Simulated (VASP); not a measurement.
B2F: single point with PBE

Crystal: B2F.

```xyz
3
Lattice="0.0000 2.4614 2.4614 2.4614 0.0000 2.4614 2.4614 2.4614 0.0000" Properties=species:S:1:pos:R:3 pbc="T T T"
B     2.4614    2.4614    2.4614
B     1.2307    1.2307    1.2307
F     3.6921    3.6921    3.6921
```

The cell was generated, and may not be a known phase.

| Quantity | Value |
| --- | --- |
| Program | VASP 6.6.1 |
| Task | single point |
| Functional | PBE |
| Potentials or basis | VASP PAW PBE potentials, release 64 (B, F) |
| Cutoff | 600 eV |
| k mesh | 6 × 6 × 6 |
| Occupations | gaussian, width 0.1 eV |
| Spin | no spin polarisation |
| Dipole correction | no |
| Further INCAR settings | ALGO = Normal; EDIFF = 1e-06; NBANDS = 14 |

```json
{
 "Pressure": "-0.5 GPa",
 "Band gap on the k mesh": "zero (an odd number of electrons rules out a gap without spin polarisation)"
}
```

Levels at points of the mesh, in eV from the Fermi level:
```
           k point  band 2  band 3  band 4  band 5  band 6  band 7  band 8  band 9  band 10  band 11
(0.00, 0.00, 0.00)   -8.82   -5.19   -5.19   -5.19    1.12    1.12    1.12    5.21     5.21     5.21
(0.50, 0.00, 0.00)   -9.65   -5.44   -5.44   -4.48   -1.90    0.07    0.07    5.23     7.20     7.20
(0.50, 0.50, 0.00)   -8.69   -6.45   -6.45   -5.70   -1.22    0.93    0.93    3.93     6.79     9.69
```

It took 8.1 s on 1 thread of Intel Xeon 8481C, with other jobs on the host, peak memory 0.15 GiB.

Caveat: the k points lie up to 0.37 Å⁻¹ apart, too coarse for converged energies and pressures of a metal; an odd number of electrons without spin polarisation forces a metal; a magnetic or distorted state may lie lower.
